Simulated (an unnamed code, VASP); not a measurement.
**One calculation of Pd, two programs**

```
CELL_PARAMETERS angstrom
3.18033 1.83616 6.46018
-3.18033 1.83616 6.46018
0.00000 -3.67233 6.46018
ATOMIC_POSITIONS crystal
Pd 0.09314 0.49857 0.09314
Pd 0.09314 0.09314 0.49857
Pd 0.49857 0.09314 0.09314
Pd 0.90686 0.50143 0.90686
Pd 0.50143 0.90686 0.90686
Pd 0.90686 0.90686 0.50143
Pd 0.23418 0.63894 0.23418
Pd 0.23418 0.23418 0.63894
Pd 0.63894 0.23418 0.23418
Pd 0.76582 0.36106 0.76582
Pd 0.36106 0.76582 0.76582
Pd 0.76582 0.76582 0.36106
```

Alike in both runs: functional PBEsol; k mesh 3 × 3 × 3; occupations gaussian, width 0.1 eV; no spin polarisation.

The unnamed code relaxed the structure, and its values are those at the end. VASP's run is a single point on that final structure, the one shown.

|  | VASP | unnamed code |
| --- | --- | --- |
| version | VASP 6.6.1 | unnamed code |
| potentials or method | VASP PAW PBE potentials, release 64 (Pd) | scalar-relativistic, plane waves, PAW |
| plane-wave cutoff (eV) | 520 | 420 |
| valence electrons in the cell | 120 | 216 |

|  | VASP | unnamed code | unnamed code less VASP |
| --- | --- | --- | --- |
| gap on the k mesh at the Fermi level (eV) | none | none | - |
| pressure (GPa) | -0.6 | -0.2 | +0.38 |
| rms of the force components (eV/Å) | 0.013 | 0.016 | +0.0028 |

VASP's potentials were made for PBE, not for PBEsol. A gap of «none» marks a metal or a gap that the smearing closes. VASP's potentials hold 120 valence electrons a cell and the unnamed code's 216, so a difference there can come from the potentials and not from the codes.

The k mesh is coarse, so the values compare programs but aren't converged.
